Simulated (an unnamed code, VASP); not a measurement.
Ba4AlAs in VASP and in the unnamed code

INCAR

```
SYSTEM = Ba4AlAs
ALGO = Normal ; EDIFF = 1E-7
EDIFFG = -0.04 ; ENCUT = 510
GGA = PE ; GGA_COMPAT = .False.
IBRION = 2 ; ISIF = 3
ISMEAR = 0 ; LASPH = .True.
LCHARG = .False. ; LREAL = .False.
LWAVE = .False. ; NELM = 120
NELMIN = 4 ; NSW = 90
PREC = Accurate ; SIGMA = 0.1
```

File KPOINTS:

```
k-points
0
Gamma
  4 4 4
  0 0 0
```

The input POSCAR:

```
Ba4AlAs
1.0
    0.0000000000      4.3904850600      4.3904850600
    4.3904850600      0.0000000000      4.3904850600
    4.3904850600      4.3904850600      0.0000000000
Ba Al As
4 1 1
Direct
    0.3759208700      0.3759208700      0.8722373800
    0.8722373800      0.3759208700      0.3759208700
    0.3759208700      0.3759208700      0.3759208700
    0.3759208700      0.8722373800      0.3759208700
    0.0000000000      0.0000000000      0.0000000000
    0.7500000000      0.7500000000      0.7500000000
```

Input for the unnamed code:

```yaml
crystal:
  lattice:
    - [0.0, 4.39048506, 4.39048506]
    - [4.39048506, 0.0, 4.39048506]
    - [4.39048506, 4.39048506, 0.0]
  atoms:
    - { symbol: Ba, position: [0.37592087, 0.37592087, 0.87223738] }
    - { symbol: Ba, position: [0.87223738, 0.37592087, 0.37592087] }
    - { symbol: Ba, position: [0.37592087, 0.37592087, 0.37592087] }
    - { symbol: Ba, position: [0.37592087, 0.87223738, 0.37592087] }
    - { symbol: Al, position: [0.0, 0.0, 0.0] }
    - { symbol: As, position: [0.75, 0.75, 0.75] }
basis:
  ecutwfc: 420
kpoints:
  mp_grid: { grid: [4, 4, 4] }
hamiltonian:
  xc: pbe
scf:
  occupations: { method: gaussian, width: 0.1 }
  lower_state_search: "off"
output:
  forces: true
  stress: true
  eigenvalues: true
relax:
  adjacent_minimum: "off"
  f_tol: 0.04
  max_steps: 70
  cell: { stress_tol: 0.4 }
```

Change from the starting cell: species swapped into the TmCdCu4 type (F-43m, No. 216).

Alike in both runs: task relaxation of cell and atoms; functional PBE; k mesh 4 × 4 × 4; occupations gaussian, width 0.1 eV; no spin polarisation.

```csv
,VASP,unnamed code
version,VASP 6.6.1,unnamed code
potentials or method,"VASP PAW PBE potentials, release 64 (Ba_sv, Al, As_d), cutoff 510 eV","scalar-relativistic, plane waves, PAW"
valence electrons in the cell,58,58
```

|  | VASP | unnamed code | unnamed code less VASP |
| --- | --- | --- | --- |
| gap on the k mesh at the Fermi level, each at its own relaxed structure (eV) | none | none | - |
| relaxed volume (Å³/atom) | 40.85 | 39.46 | -1.396 |
| relaxed length of the cell vector where the two differ most in proportion (Å) | 7.025 | 6.944 | -0.0809 |

A gap of «none» marks a metal or a gap that the smearing closes.

Spin-orbit coupling is off throughout. Noted on VASP's run: the volume moved by over 15 %.

Run times:

- unnamed code: 39 s of wall time on 1 thread of an Arm Neoverse V1, started by `dft run input.yaml --threads 1 --pin off --max-ram 2048MiB --backend cpu --events-out ev --progress --plain --runs-dir out`.

Each run was timed once on a host shared with other jobs, which can slow it. The unnamed code's time covers its whole relaxation, of 6 steps. The unnamed code was a development build.
